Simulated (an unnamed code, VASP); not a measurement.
# One calculation of Yb3InC, two programs

```
Yb In C
1.0
     4.99482    0.00000    0.00000
     0.00000    4.99482    0.00000
     0.00000    0.00000    4.99482
Yb In C
3 1 1
Cartesian
  0.0000 2.4974 2.4974
  2.4974 2.4974 0.0000
  2.4974 0.0000 2.4974
  0.0000 0.0000 0.0000
  2.4974 2.4974 2.4974
```

Alike in both runs: task single point; functional PBE; k mesh 5 × 5 × 5; occupations fermi-dirac, width 0.05 eV; collinear spin.

|  | VASP | unnamed code |
| --- | --- | --- |
| version | VASP 6.6.1 | unnamed code |
| potentials or method | VASP PAW PBE potentials, release 64 (Yb, In_d, C) | unnamed-code PAW |
| plane-wave cutoff (eV) | 520 | 420 |
| valence electrons in the cell | 89 | 89 |

The unnamed code gave:

| Quantity | Value |
| --- | --- |
| gap on the k mesh at the Fermi level (eV) | none |
| pressure (GPa) | -2.1 |
| net moment per atom (μB) | 0.00 |

Estimate VASP's values.

gap on the k mesh at the Fermi level (eV): none; pressure (GPa): -0.7; net moment per atom (μB): 0.02.

A gap of «none» marks a metal or a gap that the smearing closes.

Spin-orbit coupling is off throughout.

Run times:

|  | VASP | unnamed code |
| --- | --- | --- |
| wall time | not given | 11 s |
| run on | 1 core | 2 threads |
| processor | Intel Xeon Platinum 8488C (Sapphire Rapids) | Arm Neoverse V2 |
| launch command | `mpirun -np 1 vasp_std > vasp.out` | `dft run input.yaml --threads 2 --pin off --max-ram 5120MiB --backend cpu --events-out ev --progress --plain --runs-dir out` |

Each time is that of a single run on a shared host, so it is rough. A run may also have computed things that aren't shown. The unnamed code was a development build.
